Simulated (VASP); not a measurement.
# LiCl in VASP: single point with PBE

Aim: the single point of LiCl with PBE.

Program: VASP 6.6.1. These are calculated values, not measurements. Logs are shortened: lines on timing, memory, paths and dates and some standing lists are left out, and cuts for length are marked.

### 1 The cell of the first run

The cell holds a slab with vacuum, 6 atoms: a = 3.627 Å, b = 3.627 Å, c = 19.404 Å, α = 90.00°, β = 90.00°, γ = 60.00°.

### 2 Single point, PBE

The input, INCAR:

```
ALGO = Normal
DIPOL = 0.5 0.5 0.500
EDIFF = 1E-6
ENCUT = 650
GGA = PE
GGA_COMPAT = F
IDIPOL = 3
ISIF = 2
ISMEAR = 1
LASPH = T
LCHARG = F
LDIPOL = T
LREAL = F
LWAVE = F
NBANDS = 24
NELM = 120
NELMDL = -8
PREC = Accurate
SIGMA = 0.15
```

The input, KPOINTS:

```
k-points
0
Gamma
  5 5 1
```

The input, POSCAR:

```
LiCl
1.0
    3.6271330000      0.0000000000      0.0000000000
    1.8135665000      3.1411893209      0.0000000000
    0.0000000000      0.0000000000     19.4038542327
Li Cl
3 3
Direct
    0.0000000000      0.0000000000      0.3092169178
    0.3333333333      0.3333333333      0.4618433836
    0.6666666667      0.6666666667      0.6144698493
    0.6666666667      0.6666666667      0.3855301507
    1.0000000000      0.0000000000      0.5381566164
    0.3333333333      0.3333333333      0.6907830822
```

Potentials or basis: VASP PAW PBE potentials, release 64 (Li_sv, Cl).

The run is started by

```sh
> cat potpaw_PBE.64/Li_sv/POTCAR potpaw_PBE.64/Cl/POTCAR > POTCAR
> mpirun -np 1 vasp_std > vasp.out
```

OUTCAR:

```text
EDIFF = 1E-6
   ENCUT = 650
   GGA = PE
   ISIF = 2
   ISMEAR = 1
   LASPH = T
   LREAL = F
   NELM = 120
   NELMDL = -8
   PREC = Accurate

 ion  position               nearest neighbor table
   1  0.000  0.000  0.309-   4 2.56   4 2.56   4 2.56
   2  0.333  0.333  0.462-   5 2.56   5 2.56   5 2.56   4 2.56   4 2.56   4 2.56
   3  0.667  0.667  0.614-   6 2.56   6 2.56   5 2.56   5 2.56   5 2.56   6 2.56
   4  0.667  0.667  0.386-   2 2.56   2 2.56   1 2.56   1 2.56   1 2.56   2 2.56
   5  0.000  0.000  0.538-   2 2.56   2 2.56   2 2.56   3 2.56   3 2.56   3 2.56
   6  0.333  0.333  0.691-   3 2.56   3 2.56   3 2.56

  LATTYP: Found a hexagonal cell.
 ALAT       =     3.6271330000
 C/A-ratio  =     5.3496395728

  Lattice vectors:

 A1 = (  -1.8135665000,  -3.1411893209,   0.0000000000)
 A2 = (   3.6271330000,   0.0000000000,   0.0000000000)
 A3 = (   0.0000000000,   0.0000000000,  19.4038542327)

Analysis of symmetry for initial positions (statically):
=====================================================================
 Subroutine PRICEL returns:
 Original cell was already a primitive cell.

 Routine SETGRP: Setting up the symmetry group for a
 hexagonal supercell.

 Subroutine GETGRP returns: Found  6 space group operations
 (whereof  6 operations were pure point group operations)
 out of a pool of 24 trial point group operations.

The static configuration has the point symmetry C_3v.

Analysis of symmetry for dynamics (positions and initial velocities):
=====================================================================
 Subroutine PRICEL returns:
 Original cell was already a primitive cell.

 Routine SETGRP: Setting up the symmetry group for a
 hexagonal supercell.

 Subroutine GETGRP returns: Found  6 space group operations
 (whereof  6 operations were pure point group operations)
 out of a pool of 24 trial point group operations.

The dynamic configuration has the point symmetry C_3v.

 Subroutine INISYM returns: Found  6 space group operations
 (whereof  6 operations are pure point group operations),
 and found     1 'primitive' translations

----------------------------------------------------------------------------------------

                                     Primitive cell

  volume of cell :     221.0780

  direct lattice vectors                    reciprocal lattice vectors
     3.627133000  0.000000000  0.000000000     0.275699843 -0.159175379  0.000000000
     1.813566500  3.141189321  0.000000000     0.000000000  0.318350758  0.000000000
     0.000000000  0.000000000 19.403854233     0.000000000  0.000000000  0.051536153

  length of vectors
     3.627133000  3.627133000 19.403854233     0.318350758  0.318350758  0.051536153

  position of ions in fractional coordinates (direct lattice)
     0.000000000  0.000000000  0.309216918
     0.333333333  0.333333333  0.461843384
     0.666666667  0.666666667  0.614469849
     0.666666667  0.666666667  0.385530151
     0.000000000  0.000000000  0.538156616
     0.333333333  0.333333333  0.690783082

  ion indices of the primitive-cell ions
   primitive index   ion index
                 1           1
                 2           2
                 3           3
                 4           4
                 5           5
                 6           6

----------------------------------------------------------------------------------------

 KPOINTS: k-points

Automatic generation of k-mesh.
 Grid dimensions read from file:
 generate k-points for:    5    5    1

 Generating k-lattice:

  Cartesian coordinates                     Fractional coordinates (reciprocal lattice)
     0.055139969 -0.031835076  0.000000000     0.200000000  0.000000000  0.000000000
     0.000000000  0.063670152  0.000000000     0.000000000  0.200000000  0.000000000
     0.000000000  0.000000000  0.051536153     0.000000000  0.000000000  1.000000000

  Length of vectors
     0.063670152  0.063670152  0.051536153

  Shift w.r.t. Gamma in fractional coordinates (k-lattice)
     0.000000000  0.000000000  0.000000000

 Subroutine IBZKPT returns following result:
 ===========================================

 Found      5 irreducible k-points:

 Following reciprocal coordinates:
            Coordinates               Weight
  0.000000  0.000000  0.000000      1.000000
  0.200000  0.000000  0.000000      6.000000
  0.400000 -0.000000  0.000000      6.000000
  0.400000  0.200000  0.000000      6.000000
 -0.400000  0.200000  0.000000      6.000000
   k-points           NKPTS =      5   k-points in BZ     NKDIM =      5   number of bands    NBANDS=     24
   number of dos      NEDOS =    301   number of ions     NIONS =      6
   total plane-waves  NPLWV = 145800
   dimension x,y,z NGX =    30 NGY =   30 NGZ =  162
   dimension x,y,z NGXF=    60 NGYF=   60 NGZF=  324
   ions per type =               3   3
   NGX,Y,Z   is equivalent  to a cutoff of  13.75, 13.75, 13.88 a.u.
   NGXF,Y,Z  is equivalent  to a cutoff of  27.50, 27.50, 27.76 a.u.
 SYSTEM =  unknown system
   PREC   = accura    normal or accurate (medium, high low for compatibility)
   ISTART =      0    job   : 0-new  1-cont  2-samecut
   ICHARG =      2    charge: 1-file 2-atom 10-const
   ISPIN  =      1    spin polarized calculation?
   LNONCOLLINEAR =      F non collinear calculations
   LSORBIT =      F    spin-orbit coupling
   LASPH  =      T    aspherical Exc in radial PAW
   ENCUT  =  650.0 eV  47.77 Ry    6.91 a.u.   7.54  7.54 40.34*2*pi/ulx,y,z
   NELM   =    120;   NELMIN=  2; NELMDL= -8     # of ELM steps
   EDIFF  = 0.1E-05   stopping-criterion for ELM
   LREAL  =      F    real-space projection
   EDIFFG = 0.1E-04   stopping-criterion for IOM
   NSW    =      0    number of steps for IOM
   IBRION =     -1    ionic relax: 0-MD 1-quasi-New 2-CG
   NFREE  =      0    steps in history (QN), initial steepest desc. (CG)
   ISIF   =      2    stress and relaxation
   ISYM   =      2    0-nonsym 1-usesym 2-fastsym
   POTIM  = 0.5000    time-step for ionic-motion
   TEBEG  =    0.0;   TEEND  =   0.0 temperature during run
   PSTRESS=    0.0 pullay stress
   NELECT =      30.0000    total number of electrons
   NUPDOWN=      -1.0000    fix difference up-down
   EMIN   =  10.00;   EMAX   =-10.00  energy-range for DOS
   EFERMI =   0.00;   METHOD = LEGACY
   ISMEAR =     1;   SIGMA  =   0.15  broadening in eV -4-tet -1-fermi 0-gaus
   EFERMI_NEDOS =   21; number of points for ismear=-14 and -15
   IALGO  =     38    algorithm
   IMIX   =      4    mixing-type and parameters
     AMIX     =   0.40;   BMIX     =  1.00
     AMIX_MAG =   1.60;   BMIX_MAG =  1.00
  volume/ion in A,a.u.               =      36.85       248.65
  Fermi-wavevector in a.u.,A,eV,Ry     =   0.841266  1.589762  9.629233  0.707729
  Thomas-Fermi vector in A             =   1.955783
   LORBIT       =      0    0 simple, 1 ext, 2 COOP (PROOUT), +10 PAW based schemes
   GGA     = PE    functional components
   LHFCALC =     F    Hartree Fock is set to
   AEXX    =    0.0000 exact exchange contribution
   IVDW    =     0    specifies the selected vdW correction
   LEPSILON=     F    determine dielectric tensor
   LRPA    =     F    only Hartree local field effects (RPA)
 non-spin polarized calculation
 Methfessel and Paxton  Order N= 1 SIGMA  =   0.15
  energy-cutoff  :      650.00
  volume of cell :      221.08
 maximum number of plane-waves:      8365
 NGX is ok and might be reduce to    30

 number of electron      29.9999997 magnetization

 dipolmoment           0.000000      0.000000      0.307624 electrons x Angstroem

 Free energy of the ion-electron system (eV)
  ---------------------------------------------------
  ext. energy  EPLUGINS =         0.00000000
  ---------------------------------------------------
  free energy    TOTEN  =       -19.49379735 eV

  energy without entropy =      -19.47757212  energy(sigma->0) =      -19.48838894

 E-fermi :  -1.8101     XC(G=0):  -4.9654

 val. band max:       -1.8231307585   @ k =   0.2000   0.0000   0.0000
 cond. band min:      -1.6500313025   @ k =   0.0000   0.0000   0.0000
 fundamental gap:      0.1730994560
 Fermi energy:        -1.8100521761

 k-point     1 :       0.0000    0.0000    0.0000
  band No.  band energies     occupation
      1     -50.0203      2.00000
      2     -48.1548      2.00000
      3     -46.0758      2.00000
      4     -18.8606      2.00000
      5     -16.7915      2.00000
      6     -14.6973      2.00000
      7      -7.5585      2.00000
      8      -5.8576      2.00000
      9      -5.8576      2.00000
     10      -5.1993      2.00000
     11      -3.7988      2.00000
     12      -3.7988      2.00000
     13      -2.7288      2.00000
     14      -2.3059      2.00003
     15      -1.6500     -0.06149
     16      -1.6500     -0.06149
     17       0.9865     -0.00000
     18       1.8263      0.00000
     19       3.1683      0.00000
     20       4.3632      0.00000
     21       4.7386      0.00000
     22       4.7386      0.00000
     23       5.3704      0.00000
     24       6.5287      0.00000

 k-point     2 :       0.2000    0.0000    0.0000
  band No.  band energies     occupation
      1     -50.0198      2.00000
      2     -48.1542      2.00000
      3     -46.0752      2.00000
      4     -18.7246      2.00000
      5     -16.6570      2.00000
      6     -14.5754      2.00000
      7      -7.4051      2.00000
      8      -6.8452      2.00000
      9      -6.0749      2.00000
     10      -5.0759      2.00000
     11      -4.7397      2.00000
     12      -4.0082      2.00000
     13      -2.5976      2.00000
     14      -2.4664      2.00000
     15      -1.8260      1.17884
     16      -1.8231      1.14695
     17       1.7091      0.00000
     18       2.6543      0.00000
     19       3.9444      0.00000
     20       4.0835      0.00000
     21       4.7606      0.00000
     22       5.1232      0.00000
     23       5.4440      0.00000
     24       6.0561      0.00000

 k-point     3 :       0.4000   -0.0000    0.0000
  band No.  band energies     occupation
      1     -50.0189      2.00000
      2     -48.1532      2.00000
      3     -46.0742      2.00000
      4     -18.4857      2.00000
      5     -16.4221      2.00000
      6     -14.3656      2.00000
      7      -8.0678      2.00000
      8      -7.1589      2.00000
      9      -6.3904      2.00000
     10      -5.8648      2.00000
     11      -4.9655      2.00000
     12      -4.3139      2.00000
     13      -3.4785      2.00000
     14      -2.4772      2.00000
     15      -2.0818      2.02796
     16      -0.4789     -0.00000
     17       1.5788      0.00000
     18       2.7340      0.00000
     19       3.6037      0.00000
     20       4.1320      0.00000
     21       4.6373      0.00000
     22       4.7554      0.00000
     23       5.3496      0.00000
     24       5.8980      0.00000

 k-point     4 :       0.4000    0.2000    0.0000
  band No.  band energies     occupation
      1     -50.0191      2.00000
      2     -48.1534      2.00000
      3     -46.0744      2.00000
      4     -18.5338      2.00000
      5     -16.4694      2.00000
      6     -14.4075      2.00000
      7      -7.6517      2.00000
      8      -7.1987      2.00000
      9      -6.6431      2.00000
     10      -5.5055      2.00000
     11      -4.9340      2.00000
     12      -4.5618      2.00000
     13      -3.1411      2.00000
     14      -2.4762      2.00000
     15      -2.2850      2.00007
     16      -0.8772     -0.00000
     17       2.4596      0.00000
     18       3.2147      0.00000
     19       3.6253      0.00000
     20       4.0093      0.00000
     21       4.4765      0.00000
     22       5.0957      0.00000
     23       5.4241      0.00000
     24       5.9833      0.00000

 k-point     5 :      -0.4000    0.2000    0.0000
  band No.  band energies     occupation
      1     -50.0187      2.00000
      2     -48.1529      2.00000
      3     -46.0738      2.00000
      4     -18.4077      2.00000
      5     -16.3462      2.00000
      6     -14.2988      2.00000
      7      -8.0206      2.00000
      8      -7.0759      2.00000
      9      -7.0729      2.00000
     10      -5.8143      2.00000
     11      -4.9597      2.00000
     12      -4.9045      2.00000
     13      -3.4353      2.00000
     14      -2.6362      2.00000
     15      -2.4183      2.00000
     16       0.4724     -0.00000
     17       1.3800      0.00000
     18       3.0162      0.00000
     19       3.7716      0.00000
     20       4.0123      0.00000
     21       4.8727      0.00000
     22       5.3391      0.00000
     23       5.5726      0.00000
     24       5.8542      0.00000

------------------------ aborting loop because EDIFF is reached ----------------------------------------

 vacuum level on the upper side and lower side of the slab       (xc-potential included)         2.018        -2.932

  FORCE on cell =-STRESS in cart. coord.  units (eV):
  Direction    XX          YY          ZZ          XY          YZ          ZX
  --------------------------------------------------------------------------------------
  -------------------------------------------------------------------------------------
  Total       -0.7243138     -0.7243138     -0.9890379      0.0000000      0.0000000     -0.0000000
  in kB       -5.2491832     -5.2491832     -7.1676690      0.0000000      0.0000000     -0.0000000
  external PRESSURE =      -5.8886784 kB  Pullay stress =       0.0000000 kB

 VOLUME and BASIS-vectors are now :
 -----------------------------------------------------------------------------
  energy-cutoff  :      650.00
  volume of cell :      221.08
      direct lattice vectors                 reciprocal lattice vectors
     3.627133000  0.000000000  0.000000000     0.275699843 -0.159175379  0.000000000
     1.813566500  3.141189321  0.000000000     0.000000000  0.318350758  0.000000000
     0.000000000  0.000000000 19.403854233     0.000000000  0.000000000  0.051536153

 POSITION                                       TOTAL-FORCE (eV/Angst)
 -----------------------------------------------------------------------------------
      0.00000      0.00000      6.00000        -0.000000     -0.000000      0.566445
      1.81357      1.04706      8.96154        -0.000000     -0.000000      0.832566
      3.62713      2.09413     11.92308        -0.000000      0.000000      0.797394
      3.62713      2.09413      7.48077         0.000000     -0.000000     -0.944522
      0.00000      0.00000     10.44231        -0.000000      0.000000     -0.844307
      1.81357      1.04706     13.40385         0.000000     -0.000000     -0.407575
 -----------------------------------------------------------------------------------
    total drift:                                0.000000      0.000000      0.000664

  FREE ENERGIE OF THE ION-ELECTRON SYSTEM (eV)
  ---------------------------------------------------
  free  energy   TOTEN  =       -19.4937973470 eV

  energy  without entropy=      -19.4775721235  energy(sigma->0) =      -19.48838894

 vacuum level on the upper side and lower side of the slab         6.262         1.176
```

It took 2.2 min on 1 thread of Intel Xeon 8481C, shared host; peak memory 0.37 GiB.

What came out:

```
Free energy            : -19.4938 eV
Largest force          : 0.945 eV/Å
Band gap on the k mesh : zero (bands 15 and 16 overlap by 0.17 eV)
```

Forces on the atoms (eV/Å):
```
Li   0.000  0.000  0.566
Li   0.000  0.000  0.833
Li   0.000  0.000  0.797
Cl   0.000  0.000 -0.945
Cl   0.000  0.000 -0.844
Cl   0.000  0.000 -0.408
```

Levels at points of the mesh, in eV from the Fermi level:
| k point | band 13 | band 14 | band 15 | band 16 | band 17 | band 18 |
| --- | --- | --- | --- | --- | --- | --- |
| (0.00, 0.00, 0.00) | -0.92 | -0.50 | 0.16 | 0.16 | 2.80 | 3.64 |

Caveat: the k points lie up to 0.40 Å⁻¹ apart.

The gap in the log of VASP goes by the Fermi energy; the results here count the filled bands.